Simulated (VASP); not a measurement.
# InP (Immm) in VASP: further runs

Runs on InP. Level: PBE. Tasks: single point.

All numbers are computed with VASP 6.6.1; they aren't measurements. Logs are shortened: lines on timing, memory, paths and dates and some standing lists are left out, and cuts for length are marked.

**1. The cell of the first run**

Symmetry: Immm, No. 71, orthorhombic system. Conventional cell: a = 3.624 Å, b = 4.211 Å, c = 5.540 Å, α = 90.00°, β = 90.00°, γ = 90.00°. In (site symmetry mmm) has 6 P at 2.77 to 2.78 Å and 2 In at 3.62 Å within 3.7 Å. Within 3.7 Å of P (site symmetry mmm) lie 6 In at 2.77 to 2.78 Å and 2 P at 3.62 Å.

**2. Single point, PBE (strain -0.1500 x Voigt [0, 0, 0, 0, 0, 1])**

The input, INCAR:

```
PREC = Accurate
ENCUT = 500
EDIFF = 1E-6
ISMEAR = 0
SIGMA = 0.15
LREAL = False
LASPH = True
NELM = 120
ALGO = Normal
ISIF = 2
LWAVE = False
LCHARG = True
GGA = PE
LELF = True
LVHAR = True
NBANDS = 16
GGA_COMPAT = False
```

The input, KPOINTS:

```
Automatic mesh
0
Gamma
  18 18 18
```

The input, POSCAR:

```
InP
1.0
   -0.2077620312      2.7701604164      2.7701604164
    2.7701604164     -0.2077620312      2.7701604164
    2.5623983852      2.5623983852      0.0000000000
In P
1 1
Direct
    0.0000000000      0.0000000000      0.0000000000
    0.5000000000      0.5000000000      0.5000000000
```

Potentials or basis: VASP PAW PBE potentials, release 64 (In_d, P).

The run is started by

```bash
cat potpaw_PBE.64/In_d/POTCAR potpaw_PBE.64/P/POTCAR > POTCAR
mpirun -np 1 vasp_std > vasp.out
```

OUTCAR:

```text
PREC = Accurate
   ENCUT = 500
   EDIFF = 1E-6
   ISMEAR = 0
   LREAL = False
   LASPH = True
   NELM = 120
   ISIF = 2
   GGA = PE

 ion  position               nearest neighbor table
   1  0.000  0.000  0.000-   2 2.77   2 2.77   2 2.78   2 2.78   2 2.78   2 2.78
   2  0.500  0.500  0.500-   1 2.77   1 2.77   1 2.78   1 2.78   1 2.78   1 2.78

  LATTYP: Found a body centered orthorhombic cell.
 ALAT       =     3.6237785486
 B/A-ratio  =     1.1621621621
 C/A-ratio  =     1.5288795269

  Lattice vectors:

 A1 = (   0.2077620312,  -2.7701604164,  -2.7701604164)
 A2 = (  -0.2077620312,   2.7701604164,  -2.7701604164)
 A3 = (   2.7701604164,  -0.2077620312,   2.7701604164)

Analysis of symmetry for initial positions (statically):
=====================================================================
 Subroutine PRICEL returns:
 Original cell was already a primitive cell.

 Routine SETGRP: Setting up the symmetry group for a
 body centered orthorhombic supercell.

 Subroutine GETGRP returns: Found  8 space group operations
 (whereof  8 operations were pure point group operations)
 out of a pool of  8 trial point group operations.

The static configuration has the point symmetry D_2h.

Analysis of symmetry for dynamics (positions and initial velocities):
=====================================================================
 Subroutine PRICEL returns:
 Original cell was already a primitive cell.

 Routine SETGRP: Setting up the symmetry group for a
 body centered orthorhombic supercell.

 Subroutine GETGRP returns: Found  8 space group operations
 (whereof  8 operations were pure point group operations)
 out of a pool of  8 trial point group operations.

The dynamic configuration has the point symmetry D_2h.

 Subroutine INISYM returns: Found  8 space group operations
 (whereof  8 operations are pure point group operations),
 and found     1 'primitive' translations

----------------------------------------------------------------------------------------

                                     Primitive cell

  volume of cell :      42.2761

  direct lattice vectors                    reciprocal lattice vectors
    -0.207762031  2.770160416  2.770160416    -0.167902291  0.167902291  0.180494962
     2.770160416 -0.207762031  2.770160416     0.167902291 -0.167902291  0.180494962
     2.562398385  2.562398385  0.000000000     0.195129689  0.195129689 -0.180494962

  length of vectors
     3.923103685  3.923103685  3.623778549     0.298262954  0.298262954  0.329741751

  position of ions in fractional coordinates (direct lattice)
     0.000000000  0.000000000  0.000000000
     0.500000000  0.500000000  0.500000000

  ion indices of the primitive-cell ions
   primitive index   ion index
                 1           1
                 2           2

----------------------------------------------------------------------------------------

 KPOINTS: Automatic mesh

Automatic generation of k-mesh.
 Grid dimensions read from file:
 generate k-points for:   18   18   18

 Generating k-lattice:

  Cartesian coordinates                     Fractional coordinates (reciprocal lattice)
    -0.009327905  0.009327905  0.010027498     0.055555556  0.000000000  0.000000000
     0.009327905 -0.009327905  0.010027498     0.000000000  0.055555556  0.000000000
     0.010840538  0.010840538 -0.010027498    -0.000000000 -0.000000000  0.055555556

  Length of vectors
     0.016570164  0.016570164  0.018318986

  Shift w.r.t. Gamma in fractional coordinates (k-lattice)
     0.000000000  0.000000000  0.000000000

 Subroutine IBZKPT returns following result:
 ===========================================

 Found    865 irreducible k-points:

 Following reciprocal coordinates:
            Coordinates               Weight
  0.000000  0.000000  0.000000      1.000000
  0.055556 -0.000000  0.000000      4.000000
  0.111111 -0.000000  0.000000      4.000000
  0.166667 -0.000000  0.000000      4.000000
  0.222222  0.000000  0.000000      4.000000
  0.277778  0.000000  0.000000      4.000000
[... 16 lines left out ...]
 -0.277778  0.055556  0.000000      4.000000
 -0.222222  0.055556  0.000000      4.000000
 [... further k-points ...]
   k-points           NKPTS =    865   k-points in BZ     NKDIM =    865   number of bands    NBANDS=     16
   number of dos      NEDOS =    301   number of ions     NIONS =      2
   total plane-waves  NPLWV =  25200
   dimension x,y,z NGX =    30 NGY =   30 NGZ =   28
   dimension x,y,z NGXF=    60 NGYF=   60 NGZF=   56
   ions per type =               1   1
   NGX,Y,Z   is equivalent  to a cutoff of  12.71, 12.71, 12.85 a.u.
   NGXF,Y,Z  is equivalent  to a cutoff of  25.43, 25.43, 25.69 a.u.
 SYSTEM =  unknown system
   PREC   = accura    normal or accurate (medium, high low for compatibility)
   ISTART =      0    job   : 0-new  1-cont  2-samecut
   ICHARG =      2    charge: 1-file 2-atom 10-const
   ISPIN  =      1    spin polarized calculation?
   LNONCOLLINEAR =      F non collinear calculations
   LSORBIT =      F    spin-orbit coupling
   LASPH  =      T    aspherical Exc in radial PAW
   ENCUT  =  500.0 eV  36.75 Ry    6.06 a.u.   7.15  7.15  6.61*2*pi/ulx,y,z
   NELM   =    120;   NELMIN=  2; NELMDL= -5     # of ELM steps
   EDIFF  = 0.1E-05   stopping-criterion for ELM
   LREAL  =      F    real-space projection
   EDIFFG = 0.1E-04   stopping-criterion for IOM
   NSW    =      0    number of steps for IOM
   IBRION =     -1    ionic relax: 0-MD 1-quasi-New 2-CG
   NFREE  =      0    steps in history (QN), initial steepest desc. (CG)
   ISIF   =      2    stress and relaxation
   ISYM   =      2    0-nonsym 1-usesym 2-fastsym
   POTIM  = 0.5000    time-step for ionic-motion
   TEBEG  =    0.0;   TEEND  =   0.0 temperature during run
   PSTRESS=    0.0 pullay stress
   NELECT =      18.0000    total number of electrons
   NUPDOWN=      -1.0000    fix difference up-down
   EMIN   =  10.00;   EMAX   =-10.00  energy-range for DOS
   EFERMI =   0.00;   METHOD = LEGACY
   ISMEAR =     0;   SIGMA  =   0.15  broadening in eV -4-tet -1-fermi 0-gaus
   EFERMI_NEDOS =   21; number of points for ismear=-14 and -15
   IALGO  =     38    algorithm
   IMIX   =      4    mixing-type and parameters
     AMIX     =   0.40;   BMIX     =  1.00
     AMIX_MAG =   1.60;   BMIX_MAG =  1.00
  volume/ion in A,a.u.               =      21.14       142.65
  Fermi-wavevector in a.u.,A,eV,Ry     =   1.231593  2.327374 20.637620  1.516822
  Thomas-Fermi vector in A             =   2.366397
   LORBIT       =      0    0 simple, 1 ext, 2 COOP (PROOUT), +10 PAW based schemes
   GGA     = PE    functional components
   LHFCALC =     F    Hartree Fock is set to
   AEXX    =    0.0000 exact exchange contribution
   IVDW    =     0    specifies the selected vdW correction
   LEPSILON=     F    determine dielectric tensor
   LRPA    =     F    only Hartree local field effects (RPA)
 non-spin polarized calculation
 Gauss-broadening in eV      SIGMA  =   0.15
  energy-cutoff  :      500.00
  volume of cell :       42.28
 maximum number of plane-waves:      1100
 NGX is ok and might be reduce to    30

 number of electron      18.0000001 magnetization

 Free energy of the ion-electron system (eV)
  ---------------------------------------------------
  ext. energy  EPLUGINS =         0.00000000
  ---------------------------------------------------
  free energy    TOTEN  =        -7.84777283 eV

  energy without entropy =       -7.83739700  energy(sigma->0) =       -7.84258492

 E-fermi :   7.1944     XC(G=0): -10.4279

 val. band max:        7.1911483059   @ k =   0.5000   0.1667   0.4444
 cond. band min:       7.1958028131   @ k =  -0.1667   0.0556   0.1667
 fundamental gap:      0.0046545072
 Fermi energy:         7.1944382917

 k-point     1 :       0.0000    0.0000    0.0000
  band No.  band energies     occupation
      1      -7.1680      2.00000
      2      -7.1098      2.00000
      3      -7.0982      2.00000
      4      -7.0790      2.00000
      5      -7.0708      2.00000
      6      -4.9368      2.00000
[... 8 lines left out ...]
     15      15.8093      0.00000
     16      15.8814      0.00000

 k-point     2 :       0.0556   -0.0000    0.0000
  band No.  band energies     occupation
      1      -7.1689      2.00000
      2      -7.1102      2.00000
      3      -7.0969      2.00000
      4      -7.0776      2.00000
      5      -7.0708      2.00000
      6      -4.9020      2.00000
[... 8 lines left out ...]
     15      15.7844      0.00000
     16      15.8207      0.00000

 k-point     3 :       0.1111   -0.0000    0.0000
  band No.  band energies     occupation
      1      -7.1718      2.00000
      2      -7.1118      2.00000
      3      -7.0940      2.00000
      4      -7.0732      2.00000
      5      -7.0702      2.00000
      6      -4.7980      2.00000
[... 8 lines left out ...]
     15      15.8949      0.00000
     16      15.9241      0.00000

 k-point     4 :       0.1667   -0.0000    0.0000
  band No.  band energies     occupation
      1      -7.1768      2.00000
      2      -7.1152      2.00000
      3      -7.0916      2.00000
      4      -7.0669      2.00000
      5      -7.0653      2.00000
      6      -4.6267      2.00000
[... 8 lines left out ...]
     15      15.8786      0.00000
     16      16.2294      0.00000
[... 324 lines left out ...]
 k-point    22 :      -0.3333    0.0556    0.0000
  band No.  band energies     occupation
      1      -7.2042      2.00000
      2      -7.1336      2.00000
      3      -7.0919      2.00000
      4      -7.0389      2.00000
      5      -7.0320      2.00000
      6      -3.6491      2.00000
[... 8 lines left out ...]
     15      16.8607      0.00000
     16      17.5760      0.00000

 k-point    23 :      -0.2778    0.0556    0.0000
  band No.  band energies     occupation
      1      -7.1959      2.00000
      2      -7.1290      2.00000
      3      -7.0900      2.00000
      4      -7.0464      2.00000
      5      -7.0430      2.00000
      6      -3.9827      2.00000
[... 8 lines left out ...]
     15      16.4143      0.00000
     16      16.9649      0.00000

 k-point    24 :      -0.2222    0.0556    0.0000
  band No.  band energies     occupation
      1      -7.1875      2.00000
      2      -7.1238      2.00000
      3      -7.0895      2.00000
      4      -7.0544      2.00000
      5      -7.0537      2.00000
      6      -4.2853      2.00000
[... 8 lines left out ...]
     15      16.2204      0.00000
     16      16.4342      0.00000

 [... further k-points ...]

------------------------ aborting loop because EDIFF is reached ----------------------------------------

  FORCE on cell =-STRESS in cart. coord.  units (eV):
  Direction    XX          YY          ZZ          XY          YZ          ZX
  --------------------------------------------------------------------------------------
  -------------------------------------------------------------------------------------
  Total        0.2155497      0.2155497     -0.1650458      0.8676924      0.0000000      0.0000000
  in kB        8.1688903      8.1688903     -6.2548965     32.8837559      0.0000000      0.0000000
  external PRESSURE =       3.3609614 kB  Pullay stress =       0.0000000 kB

 VOLUME and BASIS-vectors are now :
 -----------------------------------------------------------------------------
  energy-cutoff  :      500.00
  volume of cell :       42.28
      direct lattice vectors                 reciprocal lattice vectors
    -0.207762031  2.770160416  2.770160416    -0.167902291  0.167902291  0.180494962
     2.770160416 -0.207762031  2.770160416     0.167902291 -0.167902291  0.180494962
     2.562398385  2.562398385  0.000000000     0.195129689  0.195129689 -0.180494962

 POSITION                                       TOTAL-FORCE (eV/Angst)
 -----------------------------------------------------------------------------------
      0.00000      0.00000      0.00000         0.000000      0.000000     -0.000000
      2.56240      2.56240      2.77016        -0.000000     -0.000000      0.000000
 -----------------------------------------------------------------------------------
    total drift:                               -0.000000      0.000000      0.000000

  FREE ENERGIE OF THE ION-ELECTRON SYSTEM (eV)
  ---------------------------------------------------
  free  energy   TOTEN  =        -7.8477728283 eV

  energy  without entropy=       -7.8373970028  energy(sigma->0) =       -7.84258492
```

Run time: 9.4 min. Hardware: 1 thread of Oxide Virtual Turin-like, shared host; peak memory 0.58 GiB.

What came out:

```
Free energy            : -7.8478 eV
Pressure               : 0.3 GPa
Band gap on the k mesh : zero (bands 9 and 10 overlap by 3.17 eV)
```

Stress tensor (GPa, compression positive):
```
 0.82  3.29  0.00
 3.29  0.82  0.00
 0.00  0.00 -0.63
```

Caveat: the cell differs from its parent crystal (strain -0.1500 x Voigt [0, 0, 0, 0, 0, 1]); spin-orbit coupling is left out, which moves the levels of the heavy elements.

**3. Single point, PBE (strain +0.1312 x Voigt [0, 0, 0, 0, 0, 1])**

The input, INCAR:

```
PREC     = Accurate       # precision mode
ENCUT    = 500            # plane-wave cutoff, eV
EDIFF    = 1E-6           # SCF threshold, eV
ISMEAR   = 0              # smearing method
SIGMA    = 0.15           # smearing width, eV
LREAL    = False          # projectors in reciprocal space
LASPH    = True           # aspherical terms in the spheres
NELM     = 120            # most SCF steps
ALGO     = Normal         # electronic algorithm
ISIF     = 2              # what is computed and relaxed
LWAVE    = False          # write WAVECAR
LCHARG   = False          # write CHGCAR
GGA      = PE             # functional
NBANDS   = 16             # bands
GGA_COMPAT= False
```

KPOINTS is that of step 2.

The input, POSCAR:

```
InP
1.0
    0.1817225233      2.7701604164      2.7701604164
    2.7701604164      0.1817225233      2.7701604164
    2.9518829397      2.9518829397      0.0000000000
In P
1 1
Direct
    0.0000000000      0.0000000000      0.0000000000
    0.5000000000      0.5000000000      0.5000000000
```

Potentials or basis: VASP PAW PBE potentials, release 64 (In_d, P).

The run is started by

```bash
cat potpaw_PBE.64/In_d/POTCAR potpaw_PBE.64/P/POTCAR > POTCAR
mpirun -np 1 vasp_std > vasp.out
```

Run time: 11 min. Hardware: 1 thread of Oxide Virtual Turin-like, shared host; peak memory 0.59 GiB.

The run converged. Its results:

- Free energy: -7.8639 eV
- Pressure: 0.3 GPa
- Band gap on the k mesh: zero (bands 9 and 10 overlap by 3.09 eV)

Stress tensor (GPa, compression positive):
```
 0.64 -3.04  0.00
-3.04  0.64  0.00
 0.00  0.00 -0.49
```

Levels at points of the mesh, in eV from the Fermi level:
```
           k point  band 7  band 8  band 9  band 10  band 11  band 12
(0.00, 0.00, 0.00)   -1.02   -0.44    0.20     0.38     6.13     7.23
(0.50, 0.00, 0.00)   -6.38   -0.30   -0.08     1.73     2.66     3.42
(0.50, 0.50, 0.00)   -5.03   -3.22   -2.80    -1.46     4.06     9.89
(0.00, 0.00, 0.50)   -7.02    0.09    0.57     2.57     3.82     4.28
(0.50, 0.00, 0.50)   -5.02   -2.51   -2.43    -2.36     3.77     8.45
```

Caveat: the cell differs from its parent crystal (strain +0.1312 x Voigt [0, 0, 0, 0, 0, 1]); spin-orbit coupling is left out, which moves the levels of the heavy elements.

**4. Single point, PBE (strain +0.1125 x Voigt [0, 0, 0, 0, 0, 1])**

The input, INCAR:

```
PREC = Accurate
ENCUT = 500
EDIFF = 1E-6
ISMEAR = 0
SIGMA = 0.15
LREAL = F
LASPH = T
NELM = 120
ALGO = Normal
ISIF = 2
LWAVE = F
LCHARG = F
GGA = PE
NBANDS = 16
GGA_COMPAT = F
```

KPOINTS is that of step 3.

The input, POSCAR:

```
InP
1.0
    0.1558215234      2.7701604164      2.7701604164
    2.7701604164      0.1558215234      2.7701604164
    2.9259819398      2.9259819398      0.0000000000
In P
1 1
Direct
    0.0000000000      0.0000000000      0.0000000000
    0.5000000000      0.5000000000      0.5000000000
```

The run is started by

```bash
cat potpaw_PBE.64/In_d/POTCAR potpaw_PBE.64/P/POTCAR > POTCAR
mpirun -np 1 vasp_std > vasp.out
```

Wall time 11 min (1 thread of Oxide Virtual Turin-like, shared host); peak memory 0.59 GiB.

It converged, with:

```yaml
Free_energy: -7.8784 eV
Pressure: 0.2 GPa
Band_gap_on_the_k_mesh: zero (bands 9 and 10 overlap by 3.02 eV)
```

Stress tensor (GPa, compression positive):
```
 0.47 -2.71  0.00
-2.71  0.47  0.00
 0.00  0.00 -0.37
```

Levels at points of the mesh, in eV from the Fermi level:
```
           k point  band 7  band 8  band 9  band 10  band 11  band 12
(0.00, 0.00, 0.00)   -0.91   -0.40    0.28     0.28     6.27     7.19
(0.50, 0.00, 0.00)   -6.41   -0.24   -0.03     1.85     2.76     3.41
(0.50, 0.50, 0.00)   -5.01   -3.09   -2.73    -1.59     4.00     9.86
(0.00, 0.00, 0.50)   -6.96    0.11    0.50     2.59     3.73     4.14
(0.50, 0.00, 0.50)   -5.01   -2.52   -2.41    -2.36     3.79     8.69
```

Caveat: the cell differs from its parent crystal (strain +0.1125 x Voigt [0, 0, 0, 0, 0, 1]); spin-orbit coupling is left out, which moves the levels of the heavy elements.

**5. Overview**

| cell | gap on the mesh (eV) | pressure (GPa) |
| --- | --- | --- |
| a = 3.923, b = 3.923, c = 3.624 Å, angles 62.5, 62.5, 64.9°, 2 atoms | none | 0.3 |
| a = 3.922, b = 3.922, c = 4.175 Å, angles 57.8, 57.8, 55.6°, 2 atoms | none | 0.3 |
| a = 3.921, b = 3.921, c = 4.138 Å, angles 58.1, 58.1, 56.3°, 2 atoms | none | 0.2 |

Alike in all rows: task single point; level PBE; potentials or basis VASP PAW PBE potentials, release 64 (In_d, P); no spin polarisation; k mesh 18 × 18 × 18; cutoff (eV) 500; smearing gaussian 0.15 eV.

Caveats: spin-orbit coupling is left out, which moves the levels of the heavy elements.

Absolute energies hang on the potentials; compare differences alone.
